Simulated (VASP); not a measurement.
# Zn (Fm-3m) in VASP: single point with PBEsol

Aim: the single point of Zn with PBEsol.

All numbers are computed with VASP 6.6.1; they aren't measurements. Logs are shortened: lines on timing, memory, paths and dates and some standing lists are left out, and cuts for length are marked.

### Step 1. The cell of the first run

The structure is cubic, space group Fm-3m (No. 225). Conventional cell: a = 7.726 Å, b = 7.726 Å, c = 7.726 Å, α = 90.00°, β = 90.00°, γ = 90.00°.

This isn't the form of Zn at room conditions, which is hcp.

### Step 2. Single point, PBEsol

INCAR

```
PREC = Accurate ; ENCUT = 500
EDIFF = 1E-6 ; ISMEAR = 1
SIGMA = 0.1 ; LREAL = False
LASPH = True ; NELM = 120
ALGO = Normal ; ISIF = 2
LWAVE = False ; LCHARG = False
GGA = PS ; NBANDS = 12
GGA_COMPAT = False
```

KPOINTS

```
regular mesh
0
Gamma
  5 5 5
```

POSCAR

```
Zn
1.0
    0.0000000000      3.8630480000      3.8630480000
    3.8630480000      0.0000000000      3.8630480000
    3.8630480000      3.8630480000      0.0000000000
Zn
1
Direct
    0.0000000000      0.0000000000      0.0000000000
```

Potentials or basis: VASP PAW PBE potentials, release 64 (Zn).

Started as:

```bash
$ cat potpaw_PBE.64/Zn/POTCAR > POTCAR
$ mpirun -np 1 vasp_std > vasp.out
```

OUTCAR:

```text
PREC = Accurate
   ENCUT = 500
   EDIFF = 1E-6
   ISMEAR = 1
   LREAL = False
   LASPH = True
   NELM = 120
   ISIF = 2
   GGA = PS

 ion  position               nearest neighbor table
   1  0.000  0.000  0.000-

  LATTYP: Found a face centered cubic cell.
 ALAT       =     7.7260960000

  Lattice vectors:

 A1 = (   0.0000000000,   3.8630480000,   3.8630480000)
 A2 = (   3.8630480000,   0.0000000000,   3.8630480000)
 A3 = (   3.8630480000,   3.8630480000,   0.0000000000)

Analysis of symmetry for initial positions (statically):
=====================================================================
 Subroutine PRICEL returns:
 Original cell was already a primitive cell.

 Routine SETGRP: Setting up the symmetry group for a
 face centered cubic supercell.

 Subroutine GETGRP returns: Found 48 space group operations
 (whereof 48 operations were pure point group operations)
 out of a pool of 48 trial point group operations.

The static configuration has the point symmetry O_h .

Analysis of symmetry for dynamics (positions and initial velocities):
=====================================================================
 Subroutine PRICEL returns:
 Original cell was already a primitive cell.

 Routine SETGRP: Setting up the symmetry group for a
 face centered cubic supercell.

 Subroutine GETGRP returns: Found 48 space group operations
 (whereof 48 operations were pure point group operations)
 out of a pool of 48 trial point group operations.

The dynamic configuration has the point symmetry O_h .

 Subroutine INISYM returns: Found 48 space group operations
 (whereof 48 operations are pure point group operations),
 and found     1 'primitive' translations

----------------------------------------------------------------------------------------

                                     Primitive cell

  volume of cell :     115.2976

  direct lattice vectors                    reciprocal lattice vectors
     0.000000000  3.863048000  3.863048000    -0.129431475  0.129431475  0.129431475
     3.863048000  0.000000000  3.863048000     0.129431475 -0.129431475  0.129431475
     3.863048000  3.863048000  0.000000000     0.129431475  0.129431475 -0.129431475

  length of vectors
[... 68 lines left out ...]
   NSW    =      0    number of steps for IOM
   IBRION =     -1    ionic relax: 0-MD 1-quasi-New 2-CG
   NFREE  =      0    steps in history (QN), initial steepest desc. (CG)
   ISIF   =      2    stress and relaxation
   ISYM   =      2    0-nonsym 1-usesym 2-fastsym
   POTIM  = 0.5000    time-step for ionic-motion
   TEBEG  =    0.0;   TEEND  =   0.0 temperature during run
   PSTRESS=    0.0 pullay stress
   NELECT =      12.0000    total number of electrons
   NUPDOWN=      -1.0000    fix difference up-down
   EMIN   =  10.00;   EMAX   =-10.00  energy-range for DOS
   EFERMI =   0.00;   METHOD = LEGACY
   ISMEAR =     1;   SIGMA  =   0.10  broadening in eV -4-tet -1-fermi 0-gaus
   EFERMI_NEDOS =   21; number of points for ismear=-14 and -15
   IALGO  =     38    algorithm
   IMIX   =      4    mixing-type and parameters
     AMIX     =   0.40;   BMIX     =  1.00
     AMIX_MAG =   1.60;   BMIX_MAG =  1.00
  volume/ion in A,a.u.               =     115.30       778.07
  Fermi-wavevector in a.u.,A,eV,Ry     =   0.770067  1.455216  8.068297  0.593003
  Thomas-Fermi vector in A             =   1.871191
   LORBIT       =      0    0 simple, 1 ext, 2 COOP (PROOUT), +10 PAW based schemes
   GGA     = PS    functional components
   LHFCALC =     F    Hartree Fock is set to
   AEXX    =    0.0000 exact exchange contribution
   IVDW    =     0    specifies the selected vdW correction
   LEPSILON=     F    determine dielectric tensor
   LRPA    =     F    only Hartree local field effects (RPA)
 non-spin polarized calculation
 Methfessel and Paxton  Order N= 1 SIGMA  =   0.10
  energy-cutoff  :      500.00
  volume of cell :      115.30
 maximum number of plane-waves:      2945
   NGX = 19   NGY = 19   NGZ = 19

 number of electron      12.0000000 magnetization

 Free energy of the ion-electron system (eV)
  ---------------------------------------------------
  ext. energy  EPLUGINS =         0.00000000
  ---------------------------------------------------
  free energy    TOTEN  =        -0.03762047 eV

  energy without entropy =       -0.04110738  energy(sigma->0) =       -0.03878278

 E-fermi :  -4.8230     XC(G=0):  -3.8641

 val. band max:       -4.8770471386   @ k =  -0.4000   0.4000   0.0000
 cond. band min:      -1.0970023809   @ k =   0.4000   0.0000   0.0000
 fundamental gap:      3.7800447577
 Fermi energy:        -4.8229989935

 k-point     1 :       0.0000    0.0000    0.0000
  band No.  band energies     occupation
      1      -9.2044      2.00000
      2      -9.2044      2.00000
      3      -9.2044      2.00000
      4      -9.2022      2.00000
      5      -9.2022      2.00000
      6      -5.5472      2.00000
      7       1.3499      0.00000
      8       1.3499      0.00000
      9       1.3499      0.00000
     10       2.0531      0.00000
     11       5.0923      0.00000
     12       5.0923      0.00000
[... 121 lines left out ...]
 k-point    10 :      -0.4000    0.4000    0.2000
  band No.  band energies     occupation
      1      -9.2041      2.00000
      2      -9.2039      2.00000
      3      -9.2021      2.00000
      4      -9.2007      2.00000
      5      -9.1997      2.00000
      6      -4.9178      2.03759
      7      -0.7426      0.00000
      8      -0.1948      0.00000
      9       0.3496      0.00000
     10       3.5543      0.00000
     11       4.4083      0.00000
     12       4.6590      0.00000

------------------------ aborting loop because EDIFF is reached ----------------------------------------

  FORCE on cell =-STRESS in cart. coord.  units (eV):
  Direction    XX          YY          ZZ          XY          YZ          ZX
  --------------------------------------------------------------------------------------
  -------------------------------------------------------------------------------------
  Total       -0.0721042     -0.0721042     -0.0721042      0.0000000      0.0000000     -0.0000000
  in kB       -1.0019605     -1.0019605     -1.0019605      0.0000000      0.0000000     -0.0000000
  external PRESSURE =      -1.0019605 kB  Pullay stress =       0.0000000 kB

 VOLUME and BASIS-vectors are now :
 -----------------------------------------------------------------------------
  energy-cutoff  :      500.00
  volume of cell :      115.30
      direct lattice vectors                 reciprocal lattice vectors
     0.000000000  3.863048000  3.863048000    -0.129431475  0.129431475  0.129431475
     3.863048000  0.000000000  3.863048000     0.129431475 -0.129431475  0.129431475
     3.863048000  3.863048000  0.000000000     0.129431475  0.129431475 -0.129431475

 POSITION                                       TOTAL-FORCE (eV/Angst)
 -----------------------------------------------------------------------------------
      0.00000      0.00000      0.00000        -0.000000      0.000000     -0.000000
 -----------------------------------------------------------------------------------
    total drift:                               -0.000000     -0.000000     -0.000000

  FREE ENERGIE OF THE ION-ELECTRON SYSTEM (eV)
  ---------------------------------------------------
  free  energy   TOTEN  =        -0.0376204741 eV

  energy  without entropy=       -0.0411073843  energy(sigma->0) =       -0.03878278
```

OSZICAR:

```text
N       E                     dE             d eps       ncg     rms          rms(c)
DAV:   1     0.374048531029E+02    0.37405E+02   -0.46072E+03   240   0.765E+02
DAV:   2     0.136477761816E+01   -0.36040E+02   -0.35806E+02   260   0.166E+02
DAV:   3    -0.301239564019E-01   -0.13949E+01   -0.13937E+01   272   0.346E+01
DAV:   4    -0.381364015000E-01   -0.80124E-02   -0.80122E-02   292   0.309E+00
DAV:   5    -0.381786085952E-01   -0.42207E-04   -0.42207E-04   272   0.186E-01    0.182E-01
DAV:   6    -0.376012185313E-01    0.57739E-03   -0.36358E-03   280   0.761E-01    0.955E-03
DAV:   7    -0.376096433233E-01   -0.84248E-05   -0.11186E-05   264   0.493E-02    0.692E-03
DAV:   8    -0.376203681881E-01   -0.10725E-04   -0.36260E-06   252   0.140E-02    0.379E-04
DAV:   9    -0.376204740767E-01   -0.10589E-06   -0.11779E-07   268   0.208E-03
   1 F= -.37620474E-01 E0= -.38782777E-01  d E =0.348691E-02
```

stdout:

```text
POSCAR found type information on POSCAR Zn
 POSCAR found :  1 types and       1 ions
 scaLAPACK will be used
 -----------------------------------------------------------------------------
|                                                                             |
|                                                                             |
|     You enforced a specific xc type in the INCAR file but a different       |
|     I HOPE YOU KNOW WHAT YOU ARE DOING!                                     |
|                                                                             |
 -----------------------------------------------------------------------------

 LDA part: xc-table for (Slater+PW92), standard interpolation
 POSCAR, INCAR and KPOINTS ok, starting setup
 FFT: planning ... GRIDC
 FFT: planning ... GRID_SOFT
 FFT: planning ... GRID
 WAVECAR not read
 entering main loop
```

Wall time 8.9 s (1 thread of AMD EPYC 7R43 (Zen 3), shared host); peak memory 0.19 GiB.

Results:

```
Free energy            : -0.0376 eV
Pressure               : -0.1 GPa
Band gap on the k mesh : 3.78 eV (least direct gap 3.95 eV)
```

Levels at points of the mesh, in eV from the valence-band top:
```csv
k point,band 4,band 5,band 6,band 7,band 8,band 9
"(0.00, 0.00, 0.00)",-4.33,-4.33,-0.67,6.23,6.23,6.23
```

Caveat: the nearest neighbours stand farther apart than a usual bond; the PAW data sets were made with another functional, which shifts forces and pressure a little; an odd mesh through Γ misses points on the zone boundary, where band edges can lie.
